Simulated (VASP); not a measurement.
# Hf18H2O37 in VASP: single point with PBE+D3(BJ)

Aim: the single point of Hf18H2O37 with PBE+D3(BJ).

Program: VASP 6.6.1. These are calculated values, not measurements. Logs are shortened: lines on timing, memory, paths and dates and some standing lists are left out, and cuts for length are marked.

### 1 The cell of the first run

The cell holds a slab with vacuum, 57 atoms: a = 10.776 Å, b = 10.776 Å, c = 19.899 Å, α = 90.00°, β = 90.00°, γ = 60.00°.

### 2 Single point, PBE+D3(BJ)

INCAR reads:

```
SYSTEM = Hf18H2O37
PREC = Accurate
ENCUT = 520
EDIFF = 1E-6
ISMEAR = 0
SIGMA = 0.4
LREAL = Auto
LASPH = .TRUE.
NELM = 120
ALGO = Normal
ISIF = 2
LWAVE = .FALSE.
LCHARG = .FALSE.
GGA = PE
IVDW = 12
NBANDS = 236
GGA_COMPAT = .FALSE.
NELMDL = -8
```

KPOINTS reads:

```
Automatic mesh
0
G
  1 1 1
  0 0 0
```

POSCAR reads:

```
Hf18H2O37
1.0
   10.7763070000      0.0000000000      0.0000000000
    5.3881540000      9.3325560000      0.0000000000
    0.0000000000      0.0000000000     19.8994090000
Hf O H
18 37 2
Direct
    0.8888890000      0.2222220000      0.1624790000
    0.2222220000      0.2222220000      0.1624790000
    0.5555560000      0.2222220000      0.1624790000
    0.8888890000      0.5555560000      0.1624790000
    0.2222220000      0.5555560000      0.1624790000
    0.5555560000      0.5555560000      0.1624790000
    0.8888890000      0.8888890000      0.1624790000
    0.2222220000      0.8888890000      0.1624790000
    0.5555560000      0.8888890000      0.1624790000
   -0.0049854400      0.0030554900      0.3051309700
    0.3354976800      0.0026846000      0.3051656700
    0.6673027800     -0.0010942000      0.3038808800
   -0.0003931800      0.3340709900      0.3053356500
    0.3328534600      0.3273832000      0.3050650300
    0.6726232400      0.3281202500      0.3048668100
   -0.0005543600      0.6668471700      0.3052448400
    0.3202642400      0.6898250300      0.3102308100
    0.6661986000      0.6666874500      0.3049998700
    0.1090270200      0.4442274100      0.3439667400
    0.4795874700      0.3735938600      0.3628625100
    0.7794495400      0.4442791900      0.3443118000
    0.0956895600      0.7895373900      0.3419145600
    0.4479575700      0.7905073200      0.3434105800
    0.7791385400      0.7752728700      0.3449651700
    0.1089185700      0.1148725300      0.3443103500
    0.4444811100      0.1074642800      0.3441314500
    0.7815163500      0.1075285500      0.3440115900
    0.0000000000      0.0000000000      0.1993260000
    0.3333330000      0.0000000000      0.1993260000
    0.6666670000      0.0000000000      0.1993260000
    0.0000000000      0.3333330000      0.1993260000
    0.3333330000      0.3333330000      0.1993260000
    0.6666670000      0.3333330000      0.1993260000
    0.0000000000      0.6666670000      0.1993260000
    0.3333330000      0.6666670000      0.1993260000
    0.6666670000      0.6666670000      0.1993260000
    0.8875333500      0.2235780500      0.2674315700
    0.2222194100      0.2233012900      0.2675118200
    0.5558869800      0.2214763900      0.2659341700
    0.8879443500      0.5567369000      0.2670952100
    0.2359877900      0.5510673400      0.2742510700
    0.5467070300      0.5518243500      0.2736263200
    0.8844870800      0.8894454000      0.2662064900
    0.2209324700      0.8928357300      0.2691049600
    0.5591372600      0.8891854200      0.2662554900
    0.7777780000      0.7777780000      0.1256320000
    0.1111110000      0.7777780000      0.1256320000
    0.4444440000      0.7777780000      0.1256320000
    0.7777780000      0.1111110000      0.1256320000
    0.1111110000      0.1111110000      0.1256320000
    0.4444440000      0.1111110000      0.1256320000
    0.7777780000      0.4444440000      0.1256320000
    0.1111110000      0.4444440000      0.1256320000
    0.4444440000      0.4444440000      0.1256320000
    0.3617638800      0.6212727000      0.4081215400
    0.3983102900      0.6656107800      0.4384114900
    0.4404712800      0.4581421800      0.3947491700
```

Potentials or basis: VASP PAW PBE potentials, release 64 (Hf_pv, O, H).

On the command line:

```console
$ cat potpaw_PBE.64/Hf_pv/POTCAR potpaw_PBE.64/O/POTCAR potpaw_PBE.64/H/POTCAR > POTCAR
$ mpirun -np 1 vasp_gam > vasp.out
```

OUTCAR:

```text
SYSTEM = Hf18H2O37
   PREC = Accurate
   ENCUT = 520
   EDIFF = 1E-6
   ISMEAR = 0
   LREAL = Auto
   LASPH = .TRUE.
   NELM = 120
   ISIF = 2
   GGA = PE
   IVDW = 12
   NELMDL = -8
 IVDW          = 12

 ion  position               nearest neighbor table
   1  0.889  0.222  0.162-  37 2.09  50 2.20  33 2.20  49 2.20  31 2.20  52 2.20  28 2.20  15 3.48
                            10 3.50  13 3.52   3 3.59   2 3.59   8 3.59   7 3.59   6 3.59   4 3.59
   2  0.222  0.222  0.162-  38 2.09  51 2.20  31 2.20  50 2.20  32 2.20  53 2.20  29 2.20  14 3.48
                            11 3.50  13 3.52   1 3.59   8 3.59   9 3.59   4 3.59   3 3.59   5 3.59
   3  0.556  0.222  0.162-  39 2.06  49 2.20  33 2.20  30 2.20  54 2.20  32 2.20  51 2.20  12 3.50
                            15 3.52  14 3.52   1 3.59   7 3.59   9 3.59   2 3.59   5 3.59   6 3.59
   4  0.889  0.556  0.162-  40 2.08  36 2.20  53 2.20  34 2.20  46 2.20  52 2.20  31 2.20  13 3.51
                            16 3.52  18 3.52   6 3.59   5 3.59   9 3.59   7 3.59   2 3.59   1 3.59
   5  0.222  0.556  0.162-  34 2.20  54 2.20  35 2.20  47 2.20  53 2.20  32 2.20  41 2.23  16 3.52
                            14 3.55   4 3.59   7 3.59   8 3.59   6 3.59   3 3.59   2 3.59  17 3.66
   6  0.556  0.556  0.162-  52 2.20  36 2.20  48 2.20  35 2.20  33 2.20  54 2.20  42 2.22  18 3.51
                            15 3.54   4 3.59   9 3.59   8 3.59   1 3.59   5 3.59   3 3.59  17 3.67
   7  0.889  0.889  0.162-  43 2.06  47 2.20  30 2.20  46 2.20  28 2.20  49 2.20  34 2.20  12 3.49
                            10 3.51  16 3.52   9 3.59   8 3.59   5 3.59   3 3.59   4 3.59   1 3.59
   8  0.222  0.889  0.162-  44 2.12  48 2.20  28 2.20  47 2.20  29 2.20  50 2.20  35 2.20  17 3.48
                            11 3.54  10 3.54   7 3.59   1 3.59   5 3.59   2 3.59   6 3.59   9 3.59
   9  0.556  0.889  0.162-  45 2.07  46 2.20  30 2.20  36 2.20  51 2.20  29 2.20  48 2.20  12 3.49
[... 44 lines left out ...]
  44  0.221  0.893  0.269-  17 2.06   8 2.12  11 2.21  10 2.23
  45  0.559  0.889  0.266-   9 2.07  12 2.17  18 2.22  11 2.23
  46  0.778  0.778  0.126-   9 2.20   7 2.20   4 2.20
  47  0.111  0.778  0.126-   7 2.20   8 2.20   5 2.20
  48  0.444  0.778  0.126-   8 2.20   6 2.20   9 2.20
  49  0.778  0.111  0.126-   3 2.20   1 2.20   7 2.20
  50  0.111  0.111  0.126-   1 2.20   2 2.20   8 2.20
  51  0.444  0.111  0.126-   2 2.20   9 2.20   3 2.20
  52  0.778  0.444  0.126-   6 2.20   1 2.20   4 2.20
  53  0.111  0.444  0.126-   4 2.20   2 2.20   5 2.20
  54  0.444  0.444  0.126-   5 2.20   3 2.20   6 2.20
  55  0.362  0.621  0.408-  56 0.97  17 2.05
  56  0.398  0.666  0.438-  55 0.97
  57  0.440  0.458  0.395-  20 1.01

  LATTYP: Found a hexagonal cell.
 ALAT       =    10.7763075782
 C/A-ratio  =     1.8465888112

  Lattice vectors:

 A1 = (  -5.3881540000,  -9.3325560000,   0.0000000000)
 A2 = (  10.7763070000,   0.0000000000,   0.0000000000)
 A3 = (   0.0000000000,   0.0000000000,  19.8994090000)

Analysis of symmetry for initial positions (statically):
=====================================================================
 Subroutine PRICEL returns:
 Original cell was already a primitive cell.

 Routine SETGRP: Setting up the symmetry group for a
 hexagonal supercell.

 Subroutine GETGRP returns: Found  1 space group operations
 (whereof  1 operations were pure point group operations)
 out of a pool of 24 trial point group operations.

The static configuration has the point symmetry C_1 .

Analysis of symmetry for dynamics (positions and initial velocities):
=====================================================================
 Subroutine PRICEL returns:
 Original cell was already a primitive cell.

 Routine SETGRP: Setting up the symmetry group for a
 hexagonal supercell.

 Subroutine GETGRP returns: Found  1 space group operations
 (whereof  1 operations were pure point group operations)
 out of a pool of 24 trial point group operations.

The dynamic configuration has the point symmetry C_1 .

 Subroutine INISYM returns: Found  1 space group operations
 (whereof  1 operations are pure point group operations),
 and found     1 'primitive' translations

----------------------------------------------------------------------------------------

                                     Primitive cell

  volume of cell :    2001.2933

  direct lattice vectors                    reciprocal lattice vectors
    10.776307000  0.000000000  0.000000000     0.092796168 -0.053575896  0.000000000
[... 133 lines left out ...]
 Generating k-lattice:

  Cartesian coordinates                     Fractional coordinates (reciprocal lattice)
     0.092796168 -0.053575896  0.000000000     1.000000000  0.000000000  0.000000000
     0.000000000  0.107151781  0.000000000     0.000000000  1.000000000  0.000000000
     0.000000000  0.000000000  0.050252749     0.000000000  0.000000000  1.000000000

  Length of vectors
     0.107151787  0.107151781  0.050252749

  Shift w.r.t. Gamma in fractional coordinates (k-lattice)
     0.000000000  0.000000000  0.000000000

 Subroutine IBZKPT returns following result:
 ===========================================

 Found      1 irreducible k-points:

 Following reciprocal coordinates:
            Coordinates               Weight
  0.000000  0.000000  0.000000      1.000000
   k-points           NKPTS =      1   k-points in BZ     NKDIM =      1   number of bands    NBANDS=    236
   number of dos      NEDOS =    301   number of ions     NIONS =     57
   total plane-waves  NPLWV = 960000
   dimension x,y,z NGX =    80 NGY =   80 NGZ =  150
   dimension x,y,z NGXF=   160 NGYF=  160 NGZF=  300
   ions per type =              18  37   2
   NGX,Y,Z   is equivalent  to a cutoff of  12.34, 12.34, 12.53 a.u.
   NGXF,Y,Z  is equivalent  to a cutoff of  24.68, 24.68, 25.06 a.u.
 SYSTEM =  Hf18H2O37
   PREC   = accura    normal or accurate (medium, high low for compatibility)
   ISTART =      0    job   : 0-new  1-cont  2-samecut
   ICHARG =      2    charge: 1-file 2-atom 10-const
   ISPIN  =      1    spin polarized calculation?
   LNONCOLLINEAR =      F non collinear calculations
   LSORBIT =      F    spin-orbit coupling
   LASPH  =      T    aspherical Exc in radial PAW
   ENCUT  =  520.0 eV  38.22 Ry    6.18 a.u.  20.04 20.04 37.00*2*pi/ulx,y,z
   NELM   =    120;   NELMIN=  2; NELMDL= -8     # of ELM steps
   EDIFF  = 0.1E-05   stopping-criterion for ELM
   LREAL  =      T    real-space projection
   EDIFFG = 0.1E-04   stopping-criterion for IOM
   NSW    =      0    number of steps for IOM
   IBRION =     -1    ionic relax: 0-MD 1-quasi-New 2-CG
   NFREE  =      0    steps in history (QN), initial steepest desc. (CG)
   ISIF   =      2    stress and relaxation
   ISYM   =      2    0-nonsym 1-usesym 2-fastsym
   POTIM  = 0.5000    time-step for ionic-motion
   TEBEG  =    0.0;   TEEND  =   0.0 temperature during run
   PSTRESS=    0.0 pullay stress
   NELECT =     404.0000    total number of electrons
   NUPDOWN=      -1.0000    fix difference up-down
   EMIN   =  10.00;   EMAX   =-10.00  energy-range for DOS
   EFERMI =   0.00;   METHOD = LEGACY
   ISMEAR =     0;   SIGMA  =   0.40  broadening in eV -4-tet -1-fermi 0-gaus
   EFERMI_NEDOS =   21; number of points for ismear=-14 and -15
   IALGO  =     38    algorithm
   IMIX   =      4    mixing-type and parameters
     AMIX     =   0.40;   BMIX     =  1.00
     AMIX_MAG =   1.60;   BMIX_MAG =  1.00
  volume/ion in A,a.u.               =      35.11       236.94
  Fermi-wavevector in a.u.,A,eV,Ry     =   0.960355  1.814807 12.548399  0.922281
  Thomas-Fermi vector in A             =   2.089632
   LORBIT       =      0    0 simple, 1 ext, 2 COOP (PROOUT), +10 PAW based schemes
   GGA     = PE    functional components
   LHFCALC =     F    Hartree Fock is set to
   AEXX    =    0.0000 exact exchange contribution
   IVDW    =    12    specifies the selected vdW correction
   LEPSILON=     F    determine dielectric tensor
   LRPA    =     F    only Hartree local field effects (RPA)
 non-spin polarized calculation
 Gauss-broadening in eV      SIGMA  =   0.40
  energy-cutoff  :      520.00
  volume of cell :     2001.29
 maximum number of plane-waves:     26902
   NGX = 41   NGY = 41   NGZ = 73

 number of electron     404.0000003 magnetization

 Free energy of the ion-electron system (eV)
  ---------------------------------------------------
  ext. energy  EPLUGINS =         0.00000000
  ---------------------------------------------------
  free energy    TOTEN  =      -548.66986586 eV

  energy without entropy =     -548.66986586  energy(sigma->0) =     -548.66986586

 E-fermi :  -1.4313     XC(G=0):  -4.2933

 val. band max:       -3.3915250051   @ k =   0.0000   0.0000   0.0000
 cond. band min:       0.9309813454   @ k =   0.0000   0.0000   0.0000
 fundamental gap:      4.3225063505
 Fermi energy:        -1.4312659216

 k-point     1 :       0.0000    0.0000    0.0000
  band No.  band energies     occupation
      1     -33.4268      2.00000
      2     -33.3944      2.00000
      3     -33.3725      2.00000
      4     -33.3578      2.00000
      5     -33.3521      2.00000
      6     -33.3418      2.00000
[... 206 lines left out ...]
    213       1.2853      0.00000
    214       1.3139      0.00000
 [bands above 214 left out]

------------------------ aborting loop because EDIFF is reached ----------------------------------------

 Edisp (eV)   -8.26454

 E8    (eV) :    -3.7003

  FORCE on cell =-STRESS in cart. coord.  units (eV):
  Direction    XX          YY          ZZ          XY          YZ          ZX
  --------------------------------------------------------------------------------------
  -------------------------------------------------------------------------------------
  Total     -70.24154   -61.40444    -4.67195     0.16091     0.20269     0.04200
  in kB     -56.23334   -49.15861    -3.74023     0.12882     0.16226     0.03363
  external pressure =      -36.38 kB  Pullay stress =        0.00 kB

 VOLUME and BASIS-vectors are now :
 -----------------------------------------------------------------------------
  energy-cutoff  :      520.00
  volume of cell :     2001.29
      direct lattice vectors                 reciprocal lattice vectors
    10.776307000  0.000000000  0.000000000     0.092796168 -0.053575896  0.000000000
     5.388154000  9.332556000  0.000000000     0.000000000  0.107151781  0.000000000
     0.000000000  0.000000000 19.899409000     0.000000000  0.000000000  0.050252749

 POSITION                                       TOTAL-FORCE (eV/Angst)
 -----------------------------------------------------------------------------------
     10.77631      2.07390      3.23324        -0.038647      0.000101      0.274451
      3.59210      2.07390      3.23324         0.042525     -0.020092      0.295268
      7.18421      2.07390      3.23324        -0.007599     -0.063144      0.251762
     12.57236      5.18476      3.23324        -0.012204     -0.068608      0.402190
      5.38815      5.18476      3.23324         0.762912      0.108327      1.127405
      8.98026      5.18476      3.23324        -0.746846      0.127803      1.131824
[... 49 lines left out ...]
      7.87873      6.21185      8.72413         0.048616      0.035064      0.066169
      7.21519      4.27564      7.85528        -0.001347      0.081498      0.050280
 -----------------------------------------------------------------------------------
    total drift:                                0.021724      0.002931      0.006827

  FREE ENERGIE OF THE ION-ELECTRON SYSTEM (eV)
  ---------------------------------------------------
  free  energy   TOTEN  =      -556.9344097843 eV

  energy  without entropy=     -556.9344097843  energy(sigma->0) =     -556.93440978
```

Run time: 41 min. Hardware: 1 thread of Intel Xeon 8259CL, shared host; peak memory 1.7 GiB.

Results:

- Free energy: -556.9344 eV
- Largest force: 1.366 eV/Å
- Band gap on the k mesh: 4.32 eV
- Dispersion energy per atom: -0.145 eV

Forces on the atoms (eV/Å):
```
Hf  -0.039  0.000  0.274
Hf   0.043 -0.020  0.295
Hf  -0.008 -0.063  0.252
Hf  -0.012 -0.069  0.402
Hf   0.763  0.108  1.127
Hf  -0.747  0.128  1.132
Hf  -0.104  0.156  0.275
Hf   0.025 -0.474  0.500
Hf   0.081  0.155  0.268
Hf  -0.025 -0.018 -0.149
Hf   0.024 -0.020 -0.149
Hf   0.004 -0.007 -0.188
Hf   0.002  0.001 -0.159
Hf   0.018 -0.036 -0.133
Hf  -0.014 -0.043 -0.136
Hf  -0.026  0.032 -0.145
Hf  -0.023  0.031 -0.039
Hf   0.016  0.025 -0.154
O   -0.006 -0.009 -0.099
O   -0.006 -0.085 -0.161
O    0.005 -0.008 -0.102
O    0.012  0.016 -0.113
O   -0.002  0.026 -0.108
O    0.002 -0.005 -0.100
O   -0.001  0.018 -0.091
O   -0.020  0.003 -0.114
O    0.019  0.003 -0.113
O    0.011 -0.031  0.303
O    0.031 -0.011  0.253
O   -0.028  0.141 -0.224
O    0.013 -0.036  0.259
O   -0.204  0.175  0.165
O    0.173  0.167  0.136
O    0.637 -0.417  0.607
O   -0.026  0.451 -0.305
O   -0.618 -0.375  0.539
O   -0.011  0.002 -0.004
O    0.016 -0.002 -0.001
O    0.000 -0.011 -0.025
O    0.000 -0.002  0.000
O   -0.010 -0.008  0.001
O    0.029 -0.010  0.000
O   -0.007  0.003 -0.012
O    0.002 -0.028  0.007
O    0.011  0.002 -0.011
O    0.002 -0.110 -0.362
O   -0.090 -0.021 -0.462
O    0.086 -0.006 -0.461
O    0.070  0.011 -0.404
O    0.001  0.038 -0.437
O   -0.071  0.011 -0.409
O    0.003  0.024 -0.421
O    0.006  0.032 -0.427
O   -0.011  0.046 -0.488
O   -0.043  0.003 -0.206
H    0.049  0.035  0.066
H   -0.001  0.081  0.050
```

Caveat: the k points lie up to 0.67 Å⁻¹ apart; so wide a smearing shifts energies and pressures; there is no dipole correction, which matters where the two faces differ; spin-orbit coupling is left out, which moves the levels of the heavy elements.
